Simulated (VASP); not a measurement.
Write the native input for VASP 6.6.1 that does the following.

```yaml
Task: single point
Functional: PBEsol
Potentials_or_basis: VASP PAW PBE potentials, release 64 (Fe)
Cutoff: 600 eV
k_mesh: 11 × 11 × 11
Occupations: gaussian, width 0.1 eV
Spin: collinear spin, antiferromagnetic start
Starting_moments: "[4.0, -4.0] μB"
Dipole_correction: no
Further_INCAR_settings: ALGO = Normal; EDIFF = 1e-06; NBANDS = 19
```

The structure of Fe lies in POSCAR:

```
Fe
1.0
    2.8604800000      0.0000000000      0.0000000000
    0.0000000000      2.8604800000      0.0000000000
    0.0000000000      0.0000000000      2.8604800000
Fe
2
Direct
    0.0000000000      0.0000000000      0.0000000000
    0.5000000000      0.5000000000      0.5000000000
```

One way to write it, as run:

INCAR

```
PREC = Accurate
ENCUT = 600
EDIFF = 1E-6
ISMEAR = 0
SIGMA = 0.1
LREAL = False
LASPH = True
NELM = 200
ALGO = Normal
ISIF = 2
LWAVE = False
LCHARG = False
ISPIN = 2
MAGMOM = 4 -4
LORBIT = 11
LMAXMIX = 4
GGA = PS
NBANDS = 19
GGA_COMPAT = False
```

KPOINTS

```
Automatic mesh
0
Gamma
  11 11 11
```

Potentials or basis: VASP PAW PBE potentials, release 64 (Fe).

Run with:

```console
$ cat potpaw_PBE.64/Fe/POTCAR > POTCAR
$ mpirun -np 1 vasp_std > vasp.out
```

It gave:

- Pressure: -19.0 GPa
- Band gap on the k mesh: zero (filled and empty bands overlap)
- Net moment: 0.00 μB per cell
- Site moments: Fe +1.66, -1.66 μB
- Valence electrons inside the program's atomic spheres: Fe 7.21

Caveat: the cell stands under tension; the antiferromagnetic order is the one typed at the start, and another may lie lower; the PAW data sets were made with another functional, which shifts forces and pressure a little.

It took 34 s on 1 thread of Intel(R) Xeon(R) Processor (Emerald Rapids), with other jobs on the host, peak memory 0.18 GiB.
